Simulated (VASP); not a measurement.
The system is ZnSe.

```xyz
2
Lattice="0.0000 2.8324 2.8324 2.8324 0.0000 2.8324 2.8324 2.8324 0.0000" Properties=species:S:1:pos:R:3 pbc="T T T"
Zn    0.0000    0.0000    0.0000
Se    1.4162    1.4162    1.4162
```

Base run:

| Property | Result |
| --- | --- |
| Program | VASP 6.6.1 |
| Functional | PBE0 |
| Potentials or basis | VASP PAW PBE potentials, release 64 (Zn, Se) |
| Cutoff | 520 eV |
| k mesh | 6 × 6 × 6 |
| Occupations | gaussian, width 0.01 eV |
| Spin | no spin polarisation |

Its results: band gap on the k mesh 3.06 eV; pressure 1.0 GPa.

**Question.** The run is repeated on the same cell with these changes: functional from PBE0 to HSE06. What comes out?

**Answer.** Band gap on the k mesh 2.41 eV; pressure 1.2 GPa.

Caveats: the PAW data sets were made with another functional, which shifts forces and pressure a little.

Wall times with 2 atoms in the input: HSE06 single point, 47 min; PBE0 single point, 62 min. They ran on one MPI rank of Intel Xeon Platinum 8488C (Sapphire Rapids). Each time covers all that its run computed. The hosts were shared with other jobs.
